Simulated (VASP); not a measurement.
Write the native input for VASP 6.6.1 that does the following.

* Task: single point
* Functional: LDA
* Potentials or basis: VASP PAW LDA potentials, release 64 (Ni_sv_GW, O)
* Cutoff: 700 eV
* k mesh: 12 × 12 × 6
* Occupations: gaussian, width 0.05 eV
* Spin: no spin polarisation
* Dipole correction: no
* Further INCAR settings: ALGO = Normal; EDIFF = 1e-06; NBANDS = 22

The structure of NiO2 lies in POSCAR:

```
NiO2
1.0
    2.8475295614      0.0000000000      0.0000000000
   -1.4237647807      2.4660329382      0.0000000000
    0.0000000000      0.0000000000      3.9594898551
Ni O
1 2
Direct
    0.0000000000      0.0000000000      0.5000000000
    0.6666666667      0.3333333333      0.7305104846
    0.3333333333      0.6666666667      0.2694895154
```

This cell differs from its parent crystal: atoms shifted along a free coordinate, c/a of the conventional cell at fixed volume 1.3905.

The input as run:

INCAR

```
SYSTEM = NiO2
ALGO     = Normal         ! electronic algorithm
EDIFF    = 1E-6           ! SCF threshold, eV
ENCUT    = 700            ! plane-wave cutoff, eV
GGA_COMPAT= .False.      
ISIF     = 2              ! what is computed and relaxed
ISMEAR   = 0              ! smearing method
LASPH    = .True.         ! aspherical terms in the spheres
LCHARG   = .False.        ! write CHGCAR
LREAL    = .False.        ! projectors in reciprocal space
LWAVE    = .False.        ! write WAVECAR
NBANDS   = 22             ! bands
NELM     = 120            ! most SCF steps
PREC     = Accurate       ! precision mode
SIGMA    = 0.05           ! smearing width, eV
```

KPOINTS

```
k-points
0
Gamma
  12 12 6
  0 0 0
```

Potentials or basis: VASP PAW LDA potentials, release 64 (Ni_sv_GW, O).

Run with:

```sh
$ cat potpaw_LDA.64/Ni_sv_GW/POTCAR potpaw_LDA.64/O/POTCAR > POTCAR
$ mpirun -np 1 vasp_std > vasp.out
```

Results of the run:

```json
{"Pressure": "-11.9 GPa", "Largest force": "0.535 eV/Å", "Band gap on the k mesh": "0.50 eV (least direct gap 0.85 eV)"}
```

Caveat: the stress differs along the axes, from -15 to -5 GPa; the run has no spin polarisation.

Wall time 81 s on 1 thread of AMD EPYC 9R45 96-Core Processor (Zen 5), with other jobs on the host, peak memory 0.21 GiB.
